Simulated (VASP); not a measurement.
# Cu (a cell with a defect) in VASP: relaxation of the atoms with PBE

Aim: the relaxation of the atoms of Cu (a cell with a defect) with PBE.

Everything below comes from runs of VASP 6.6.1. Logs are shortened: lines on timing, memory, paths and dates and some standing lists are left out, and cuts for length are marked.

## Step 1: The cell of the first run

The cell holds a defect, 26 atoms: a = 7.700 Å, b = 7.700 Å, c = 7.700 Å, α = 60.00°, β = 60.00°, γ = 60.00°.

## Step 2: Relaxation of the atoms, PBE (atoms taken out)

Input file INCAR:

```
PREC = Accurate ; ENCUT = 520
EDIFF = 1E-6 ; ISMEAR = 0
SIGMA = 0.1 ; LREAL = Auto
LASPH = True ; NELM = 100
ALGO = Normal ; ISIF = 2
LWAVE = False ; LCHARG = False
GGA = PE ; IBRION = 2
NSW = 70 ; EDIFFG = -0.02
LUSENCCL = False
```

Input file KPOINTS:

```
regular mesh
0
Gamma
  4 4 4
```

Input file POSCAR:

```
Cu
1.0
    5.4446223830      0.0000000000      5.4446223830
    5.4446223830      5.4446223830      0.0000000000
    0.0000000000      5.4446223830      5.4446223830
Cu
26
Direct
    0.0000000000      0.3333333333      0.0000000000
    0.0000000000      0.6666666667      0.0000000000
    0.3333333333      0.0000000000      0.0000000000
    0.3333333333      0.3333333333      0.0000000000
    0.3333333333      0.6666666667      0.0000000000
    0.6666666667      0.0000000000      0.0000000000
    0.6666666667      0.3333333333      0.0000000000
    0.6666666667      0.6666666667      0.0000000000
    0.0000000000      0.0000000000      0.3333333333
    0.0000000000      0.3333333333      0.3333333333
    0.0000000000      0.6666666667      0.3333333333
    0.3333333333      0.0000000000      0.3333333333
    0.3333333333      0.3333333333      0.3333333333
    0.3333333333      0.6666666667      0.3333333333
    0.6666666667      0.0000000000      0.3333333333
    0.6666666667      0.3333333333      0.3333333333
    0.6666666667      0.6666666667      0.3333333333
    0.0000000000      0.0000000000      0.6666666667
    0.0000000000      0.3333333333      0.6666666667
    0.0000000000      0.6666666667      0.6666666667
    0.3333333333      0.0000000000      0.6666666667
    0.3333333333      0.3333333333      0.6666666667
    0.3333333333      0.6666666667      0.6666666667
    0.6666666667      0.0000000000      0.6666666667
    0.6666666667      0.3333333333      0.6666666667
    0.6666666667      0.6666666667      0.6666666667
```

Potentials or basis: VASP PAW PBE potentials, release 64 (Cu).

The run is started by

```sh
$ cat potpaw_PBE.64/Cu/POTCAR > POTCAR
$ mpirun -np 1 vasp_std > vasp.out
```

OUTCAR:

```text
PREC = Accurate
   ENCUT = 520
   EDIFF = 1E-6
   ISMEAR = 0
   LREAL = Auto
   LASPH = True
   NELM = 100
   ISIF = 2
   GGA = PE
   IBRION = 2
   NSW = 70
   EDIFFG = -0.02

 ion  position               nearest neighbor table
   1  0.000  0.333  0.000-   3 2.57   4 2.57   7 2.57   9 2.57  10 2.57  16 2.57  19 2.57  22 2.57
                            20 2.57   8 2.57   2 2.57
   2  0.000  0.667  0.000-   5 2.57   6 2.57   8 2.57  11 2.57  17 2.57  18 2.57  20 2.57  23 2.57
                            10 2.57   4 2.57   1 2.57
   3  0.333  0.000  0.000-   1 2.57   4 2.57   5 2.57   9 2.57  12 2.57  14 2.57  21 2.57  22 2.57
                             8 2.57  24 2.57   6 2.57
   4  0.333  0.333  0.000-   1 2.57   3 2.57  10 2.57  12 2.57  13 2.57  22 2.57   2 2.57   6 2.57
                            23 2.57  25 2.57   5 2.57   7 2.57
   5  0.333  0.667  0.000-   2 2.57   3 2.57  11 2.57  14 2.57  21 2.57  23 2.57  13 2.57  26 2.57
                             4 2.57   7 2.57   8 2.57
   6  0.667  0.000  0.000-   2 2.57   7 2.57   8 2.57  15 2.57  17 2.57  18 2.57  24 2.57  25 2.57
                            12 2.57   4 2.57   3 2.57
   7  0.667  0.333  0.000-   1 2.57   6 2.57  15 2.57  16 2.57  19 2.57  25 2.57  13 2.57  26 2.57
                             5 2.57   4 2.57   8 2.57
   8  0.667  0.667  0.000-   2 2.57   6 2.57  17 2.57  20 2.57  24 2.57  26 2.57   3 2.57   1 2.57
                            14 2.57  16 2.57   5 2.57   7 2.57
   9  0.000  0.000  0.333-   1 2.57   3 2.57  10 2.57  11 2.57  12 2.57  14 2.57  15 2.57  16 2.57
[... 21 lines left out ...]
  20  0.000  0.667  0.667-   2 2.57   8 2.57  18 2.57  23 2.57  24 2.57  26 2.57  22 2.57   9 2.57
                            14 2.57   1 2.57  11 2.57  19 2.57
  21  0.333  0.000  0.667-   3 2.57   5 2.57  18 2.57  19 2.57  22 2.57  23 2.57  13 2.57  26 2.57
                            15 2.57  24 2.57  12 2.57
  22  0.333  0.333  0.667-   1 2.57   3 2.57   4 2.57  19 2.57  21 2.57  20 2.57  24 2.57  14 2.57
                            16 2.57  23 2.57  13 2.57  25 2.57
  23  0.333  0.667  0.667-   2 2.57   5 2.57  18 2.57  20 2.57  21 2.57  12 2.57   4 2.57  17 2.57
                            14 2.57  22 2.57  25 2.57  26 2.57
  24  0.667  0.000  0.667-   6 2.57   8 2.57  18 2.57  20 2.57  25 2.57  26 2.57   9 2.57  22 2.57
                            16 2.57   3 2.57  21 2.57  15 2.57
  25  0.667  0.333  0.667-   6 2.57   7 2.57  18 2.57  19 2.57  24 2.57  10 2.57   4 2.57  17 2.57
                            22 2.57  23 2.57  16 2.57  26 2.57
  26  0.667  0.667  0.667-   8 2.57  20 2.57  24 2.57  11 2.57  15 2.57  19 2.57   7 2.57  21 2.57
                             5 2.57  23 2.57  17 2.57  25 2.57

  LATTYP: Found a face centered cubic cell.
 ALAT       =    10.8892447660

  Lattice vectors:

 A1 = (   5.4446223830,   0.0000000000,   5.4446223830)
 A2 = (   5.4446223830,   5.4446223830,   0.0000000000)
 A3 = (   0.0000000000,   5.4446223830,   5.4446223830)

Analysis of symmetry for initial positions (statically):
=====================================================================
 Subroutine PRICEL returns:
 Original cell was already a primitive cell.

 Routine SETGRP: Setting up the symmetry group for a
 face centered cubic supercell.

 Subroutine GETGRP returns: Found 48 space group operations
 (whereof 48 operations were pure point group operations)
 out of a pool of 48 trial point group operations.

The static configuration has the point symmetry O_h .

Analysis of symmetry for dynamics (positions and initial velocities):
=====================================================================
 Subroutine PRICEL returns:
 Original cell was already a primitive cell.

 Routine SETGRP: Setting up the symmetry group for a
 face centered cubic supercell.

 Subroutine GETGRP returns: Found 48 space group operations
 (whereof 48 operations were pure point group operations)
 out of a pool of 48 trial point group operations.

The dynamic configuration has the point symmetry O_h .

 Subroutine INISYM returns: Found 48 space group operations
 (whereof 48 operations are pure point group operations),
 and found     1 'primitive' translations

----------------------------------------------------------------------------------------

                                     Primitive cell

  volume of cell :     322.7998

  direct lattice vectors                    reciprocal lattice vectors
     5.444622383  0.000000000  5.444622383     0.091833733 -0.091833733  0.091833733
     5.444622383  5.444622383  0.000000000     0.091833733  0.091833733 -0.091833733
     0.000000000  5.444622383  5.444622383    -0.091833733  0.091833733  0.091833733

  length of vectors
     7.699858816  7.699858816  7.699858816     0.159060692  0.159060692  0.159060692

[... 71 lines left out ...]

  Length of vectors
     0.039765173  0.039765173  0.039765173

  Shift w.r.t. Gamma in fractional coordinates (k-lattice)
     0.000000000  0.000000000  0.000000000

 Subroutine IBZKPT returns following result:
 ===========================================

 Found      8 irreducible k-points:

 Following reciprocal coordinates:
            Coordinates               Weight
  0.000000  0.000000  0.000000      1.000000
  0.250000  0.000000  0.000000      8.000000
  0.500000  0.000000  0.000000      4.000000
  0.250000  0.250000  0.000000      6.000000
  0.500000  0.250000  0.000000     24.000000
 -0.250000  0.250000  0.000000     12.000000
  0.500000  0.500000  0.000000      3.000000
 -0.250000  0.500000  0.250000      6.000000
   k-points           NKPTS =      8   k-points in BZ     NKDIM =      8   number of bands    NBANDS=    171
   number of dos      NEDOS =    301   number of ions     NIONS =     26
   total plane-waves  NPLWV = 216000
   dimension x,y,z NGX =    60 NGY =   60 NGZ =   60
   dimension x,y,z NGXF=   120 NGYF=  120 NGZF=  120
   ions per type =              26
   NGX,Y,Z   is equivalent  to a cutoff of  12.95, 12.95, 12.95 a.u.
   NGXF,Y,Z  is equivalent  to a cutoff of  25.91, 25.91, 25.91 a.u.
 SYSTEM =  unknown system
   PREC   = accura    normal or accurate (medium, high low for compatibility)
   ISTART =      0    job   : 0-new  1-cont  2-samecut
   ICHARG =      2    charge: 1-file 2-atom 10-const
   ISPIN  =      1    spin polarized calculation?
   LNONCOLLINEAR =      F non collinear calculations
   LSORBIT =      F    spin-orbit coupling
   LASPH  =      T    aspherical Exc in radial PAW
   ENCUT  =  520.0 eV  38.22 Ry    6.18 a.u.  14.32 14.32 14.32*2*pi/ulx,y,z
   NELM   =    100;   NELMIN=  2; NELMDL= -5     # of ELM steps
   EDIFF  = 0.1E-05   stopping-criterion for ELM
   LREAL  =      T    real-space projection
   EDIFFG = -.2E-01   stopping-criterion for IOM
   NSW    =     70    number of steps for IOM
   IBRION =      2    ionic relax: 0-MD 1-quasi-New 2-CG
   NFREE  =      1    steps in history (QN), initial steepest desc. (CG)
   ISIF   =      2    stress and relaxation
   ISYM   =      2    0-nonsym 1-usesym 2-fastsym
   POTIM  = 0.5000    time-step for ionic-motion
   TEBEG  =    0.0;   TEEND  =   0.0 temperature during run
   PSTRESS=    0.0 pullay stress
   NELECT =     286.0000    total number of electrons
   NUPDOWN=      -1.0000    fix difference up-down
   EMIN   =  10.00;   EMAX   =-10.00  energy-range for DOS
   EFERMI =   0.00;   METHOD = LEGACY
   ISMEAR =     0;   SIGMA  =   0.10  broadening in eV -4-tet -1-fermi 0-gaus
   EFERMI_NEDOS =   21; number of points for ismear=-14 and -15
   IALGO  =     38    algorithm
   IMIX   =      4    mixing-type and parameters
     AMIX     =   0.40;   BMIX     =  1.00
     AMIX_MAG =   1.60;   BMIX_MAG =  1.00
  volume/ion in A,a.u.               =      12.42        83.78
  Fermi-wavevector in a.u.,A,eV,Ry     =   1.572362  2.971332 33.637967  2.472321
  Thomas-Fermi vector in A             =   2.673807
   LORBIT       =      0    0 simple, 1 ext, 2 COOP (PROOUT), +10 PAW based schemes
   GGA     = PE    functional components
   LHFCALC =     F    Hartree Fock is set to
   AEXX    =    0.0000 exact exchange contribution
   IVDW    =     0    specifies the selected vdW correction
   LEPSILON=     F    determine dielectric tensor
   LRPA    =     F    only Hartree local field effects (RPA)
 conjugate gradient relaxation of ions
 non-spin polarized calculation
 Gauss-broadening in eV      SIGMA  =   0.10
  energy-cutoff  :      520.00
  volume of cell :      322.80
 maximum number of plane-waves:      8728
 NGX is ok and might be reduce to    60

--------------------------------------- Ionic step        1  -------------------------------------------

 number of electron     285.9999932 magnetization

 Free energy of the ion-electron system (eV)
  ---------------------------------------------------
  ext. energy  EPLUGINS =         0.00000000
  ---------------------------------------------------
  free energy    TOTEN  =       -95.67582927 eV

  energy without entropy =      -95.59490503  energy(sigma->0) =      -95.63536715

------------------------ aborting loop because EDIFF is reached ----------------------------------------

  FORCE on cell =-STRESS in cart. coord.  units (eV):
  Direction    XX          YY          ZZ          XY          YZ          ZX
  --------------------------------------------------------------------------------------
  -------------------------------------------------------------------------------------
  Total       -1.8340787     -1.8340787     -1.8340787      0.0000000      0.0000000     -0.0000000
  in kB       -9.1032244     -9.1032244     -9.1032244      0.0000000      0.0000000     -0.0000000
  external PRESSURE =      -9.1032244 kB  Pullay stress =       0.0000000 kB
[... 227 lines left out ...]
--------------------------------------- Ionic step        5  -------------------------------------------

 number of electron     285.9999976 magnetization

 Free energy of the ion-electron system (eV)
  ---------------------------------------------------
  ext. energy  EPLUGINS =         0.00000000
  ---------------------------------------------------
  free energy    TOTEN  =       -95.70930456 eV

  energy without entropy =      -95.63107811  energy(sigma->0) =      -95.67019133

 E-fermi :   6.8930     XC(G=0): -12.4024

 val. band max:        6.8834741911   @ k =  -0.2500   0.5000   0.2500
 cond. band min:       6.9106414684   @ k =   0.5000   0.2500   0.0000
 fundamental gap:      0.0271672773
 Fermi energy:         6.8929807514

 k-point     1 :       0.0000    0.0000    0.0000
  band No.  band energies     occupation
      1      -2.0734      2.00000
      2       1.1022      2.00000
      3       1.1777      2.00000
      4       1.1777      2.00000
      5       1.1777      2.00000
      6       1.2153      2.00000
[... 1253 lines left out ...]
    154       9.5572      0.00000
    155       9.5813      0.00000
 [bands above 155 left out]

------------------------ aborting loop because EDIFF is reached ----------------------------------------

  FORCE on cell =-STRESS in cart. coord.  units (eV):
  Direction    XX          YY          ZZ          XY          YZ          ZX
  --------------------------------------------------------------------------------------
  -------------------------------------------------------------------------------------
  Total       -2.3253377     -2.3253377     -2.3253377      0.0000000      0.0000000      0.0000000
  in kB      -11.5415284    -11.5415284    -11.5415284      0.0000000      0.0000000      0.0000000
  external PRESSURE =     -11.5415284 kB  Pullay stress =       0.0000000 kB
[... 41 lines left out ...]
  FREE ENERGIE OF THE ION-ELECTRON SYSTEM (eV)
  ---------------------------------------------------
  free  energy   TOTEN  =       -95.7093045621 eV

  energy  without entropy=      -95.6310781064  energy(sigma->0) =      -95.67019133

 reached required accuracy - stopping structural energy minimisation
```

It took 15 min on 1 × NVIDIA H100 80GB with 1 thread of AMD EPYC 7R13 (Zen 3), shared host; peak memory 1.6 GiB.

Results:

- Free energy: -95.7093 eV
- Energy gained by relaxing: 1.3 meV/atom
- Ionic steps: 5
- Pressure after relaxing: -1.2 GPa
- Largest force after relaxing: 0.012 eV/Å
- Band gap on the k mesh: zero (bands 143 and 144 overlap by 1.80 eV)

Forces on the atoms (eV/Å):
```
Cu  -0.002 -0.002  0.000
Cu   0.002  0.002  0.000
Cu  -0.002  0.000 -0.002
Cu  -0.002  0.002  0.002
Cu   0.000  0.002 -0.002
Cu   0.002  0.000  0.002
Cu   0.000 -0.002  0.002
Cu   0.002 -0.002 -0.002
Cu   0.000 -0.002 -0.002
Cu   0.002 -0.002  0.002
Cu   0.002  0.000 -0.002
Cu   0.002  0.002 -0.002
Cu  -0.002 -0.002 -0.002
Cu   0.000  0.000  0.012
Cu   0.002 -0.002  0.000
Cu   0.000  0.012  0.000
Cu  -0.012  0.000  0.000
Cu   0.000  0.002  0.002
Cu  -0.002  0.000  0.002
Cu  -0.002  0.002 -0.002
Cu  -0.002  0.002  0.000
Cu   0.012  0.000  0.000
Cu   0.000 -0.012  0.000
Cu  -0.002 -0.002  0.002
Cu   0.000  0.000 -0.012
Cu   0.002  0.002  0.002
```

Step by step:
```tsv
step	energy change (eV)	largest force (eV/Å)	pressure (GPa)
1	0.0000	0.2037	-0.91
2	-0.0211	0.1248	-0.93
3	-0.0331	0.0360	-1.21
4	-0.0332	0.0293	-1.17
5	-0.0335	0.0116	-1.15
```

Final structure:
```
Cu
1.0
     5.44462    0.00000    5.44462
     5.44462    5.44462    0.00000
     0.00000    5.44462    5.44462
Cu
26
Direct
  0.00000 0.33003 0.00000
  0.00000 0.66997 0.00000
  0.33003 0.00000 0.00000
  0.33333 0.33333 0.00001
  0.33003 0.66997 0.00000
  0.66997 0.00000 0.00000
  0.66997 0.33003 0.00000
  0.66667 0.66667 0.99999
  0.00000 0.00000 0.33003
  0.00001 0.33333 0.33333
  0.00000 0.66997 0.33003
  0.33333 0.00001 0.33333
  0.33333 0.33333 0.33333
  0.33247 0.66753 0.33247
  0.66997 0.00000 0.33003
  0.66753 0.33247 0.33247
  0.66753 0.66753 0.33247
  0.00000 0.00000 0.66997
  0.00000 0.33003 0.66997
  0.99999 0.66667 0.66667
  0.33003 0.00000 0.66997
  0.33247 0.33247 0.66753
  0.33247 0.66753 0.66753
  0.66667 0.99999 0.66667
  0.66753 0.33247 0.66753
  0.66667 0.66667 0.66667
```

Levels at points of the mesh, in eV from the Fermi level:
```
           k point  band 140  band 141  band 142  band 143  band 144  band 145  band 146  band 147  band 148  band 149
(0.00, 0.00, 0.00)     -1.63     -1.63     -1.63     -1.63     -1.62     -1.56      3.24      3.24      3.24      3.32
(0.50, 0.00, 0.00)     -0.34     -0.34     -0.14     -0.14     -0.14     -0.09      1.28      1.28      1.45      1.50
(0.50, 0.50, 0.00)      0.06      0.07      0.16      0.16      0.22      0.54      0.54      0.59      0.59      0.81
```

Caveat: the cell differs from its parent crystal (atoms taken out).

The gap in the log of VASP goes by the Fermi energy; the results here count the filled bands.